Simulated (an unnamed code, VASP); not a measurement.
AgO: VASP beside the unnamed code

The input INCAR:

```
ALGO     = Normal         # electronic algorithm
EDIFF    = 1E-6           # SCF threshold, eV
ENCUT    = 520            # plane-wave cutoff, eV
GGA      = PS             # functional
ISIF     = 2              # what is computed and relaxed
ISMEAR   = 0              # smearing method
LASPH    = T              # aspherical terms in the spheres
LCHARG   = F              # write CHGCAR
LREAL    = F              # projectors in reciprocal space
LWAVE    = F              # write WAVECAR
NBANDS   = 16             # bands
NELM     = 60             # most SCF steps
PREC     = Accurate       # precision mode
SIGMA    = 0.15           # smearing width, eV
```

The input KPOINTS:

```
k-points
0
Gamma
  18 18 18
```

File POSCAR:

```
AgO
1.0
    0.0000000000      2.4080000000      2.2876000000
    2.4080000000      0.0000000000      2.2876000000
    2.4080000000      2.4080000000      0.0000000000
Ag O
1 1
Direct
    0.0000000000      0.0000000000      0.0000000000
    0.7500000000      0.7500000000      0.7500000000
```

Input for the unnamed code:

```yaml
crystal:
  lattice:
    - [0.0, 2.408, 2.2876]
    - [2.408, 0.0, 2.2876]
    - [2.408, 2.408, 0.0]
  atoms:
    - { symbol: Ag, position: [0.0, 0.0, 0.0] }
    - { symbol: O, position: [0.75, 0.75, 0.75] }
basis:
  ecutwfc: 420
kpoints:
  mp_grid: { grid: [18, 18, 18] }
hamiltonian:
  xc: pbesol
scf:
  occupations: { method: gaussian, width: 0.15 }
output:
  forces: true
  stress: true
  eigenvalues: true
```

Change from the starting cell: strain +0.000 along x and y, -0.050 along z, atoms carried along.

Alike in both runs: task single point; functional PBEsol; k mesh 18 × 18 × 18; occupations gaussian, width 0.15 eV; no spin polarisation.

|  | VASP | unnamed code |
| --- | --- | --- |
| version | VASP 6.6.1 | unnamed code |
| potentials or method | VASP PAW PBE potentials, release 64 (Ag, O) | scalar-relativistic, plane waves, PAW |
| plane-wave cutoff (eV) | 520 | 420 |
| valence electrons in the cell | 17 | 25 |

VASP gave:

| Quantity | Value |
| --- | --- |
| gap on the k mesh at the Fermi level (eV) | none |
| pressure (GPa) | 19.7 |
| traceless stress, the component that is largest in VASP (GPa) | -1.57 |

Which values does the unnamed code return?

gap on the k mesh at the Fermi level (eV): none; pressure (GPa): 20.0; traceless stress, the component that is largest in VASP (GPa): -1.58.

VASP's potentials were made for PBE, not for PBEsol. A gap of «none» marks a metal or a gap that the smearing closes. With one functional, cell and mesh, what is left measures potentials, basis and numerics. VASP's potentials hold 17 valence electrons a cell and the unnamed code's 25, so a difference there can come from the potentials and not from the codes.

Run times:

- unnamed code: 18 s of wall time on 1 thread of an Arm Neoverse V1, started by `dft run input.yaml --threads 1 --pin off --max-ram 2560MiB --backend cpu --events-out ev --progress --plain --runs-dir out`.

Each time is that of a single run on a shared host, so it is rough. A time includes anything else that the run computed. The unnamed code was a development build. These times show the scale of the cost.
